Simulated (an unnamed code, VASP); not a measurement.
**One calculation of Si, two programs**

```xyz
2
Lattice="0.0000 2.7015 2.7015 2.7015 0.0000 2.7015 2.7015 2.7015 0.0000" Properties=species:S:1:pos:R:3 pbc="T T T"
Si    2.7015    2.7015    2.7015
Si    4.0522    4.0522    4.0522
```

Alike in both runs: functional LDA; k mesh 6 × 6 × 6; occupations fermi-dirac, width 0.05 eV; no spin polarisation.

The unnamed code relaxed the structure, and its values are those at the end. VASP's run is a single point on that final structure, the one shown.

|  | VASP | unnamed code |
| --- | --- | --- |
| version | VASP 6.6.1 | unnamed code |
| potentials or method | VASP PAW LDA potentials, release 64 (Si), cutoff 500 eV | plane waves (420 eV) with PAW (set soft_1), scalar-relativistic |
| valence electrons in the cell | 8 | 8 |

The unnamed code gave:

```
pressure (GPa) : 0.0
```

Task: What did VASP give for the same quantities?

Result: Pressure (GPa): 0.1.

LDA's correlation is that of Perdew and Zunger in VASP and of Perdew and Wang (1992) in the unnamed code.

Time and hardware:

- unnamed code: 1.1 s of wall time on 2 threads of an Arm Neoverse V1, started by `dft run input.yaml --threads 2 --pin off --max-ram 5120MiB --backend cpu --events-out ev --progress --plain --runs-dir out`.

Each run was timed once on a host shared with other jobs, which can slow it. The unnamed code's time covers its whole relaxation, of 4 steps. The unnamed code was a development build. These times show the scale of the cost.
